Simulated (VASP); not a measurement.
The system is Bi2Mo.

```
Bi Mo
1.0
     5.28340    0.00000    0.00000
    -2.64170    4.57556    0.00000
     0.00000    0.00000    3.16003
Bi Mo
2 1
Direct
  0.33333 0.66667 0.50000
  0.66667 0.33333 0.50000
  0.00000 0.00000 0.00000
```

* Program: VASP 6.6.1
* Task: relaxation of cell and atoms
* Functional: PBE
* Potentials or basis: VASP PAW PBE potentials, release 64 (Bi_d, Mo_sv)
* Cutoff: 500 eV
* k mesh: 6 × 6 × 6
* Occupations: gaussian, width 0.1 eV
* Spin: no spin polarisation

At the start: pressure -0.5 GPa; volume 25.46 Å³/atom.

How do energy, volume and symmetry change on relaxing?

Over 5 steps the energy falls by 22.8 meV/atom and the volume is 25.44 Å³/atom (-0.1 %); space group P6/mmm (No. 191, to 0.1 Å) before and after.

Step by step:
```
step  energy change (eV)  largest force (eV/Å)  pressure (GPa)  volume (Å³)
   1              0.0000                0.0000           -0.46        76.39
   2             -0.0591                0.0000            0.48        75.54
   3             -0.0643                0.0000            1.10        75.23
   4             -0.0664                0.0000           -0.70        77.09
   5             -0.0683                0.0000            0.01        76.32
```

Final structure:
```xyz
3
Lattice="5.3981 0.0000 0.0000 -2.6990 4.6749 0.0000 0.0000 0.0000 3.0243" Properties=species:S:1:pos:R:3 pbc="T T T"
Bi    0.0000    3.1166    1.5121
Bi    2.6991    1.5583    1.5121
Mo    0.0000    0.0000    3.0243
```

Run time: the PBE cell relaxation behind this (3 atoms in its input) took 5.1 min (wall time) on one MPI rank of Intel Xeon 8481C. The command was `mpirun -np 1 vasp_std > vasp.out`. The host was shared with other jobs.
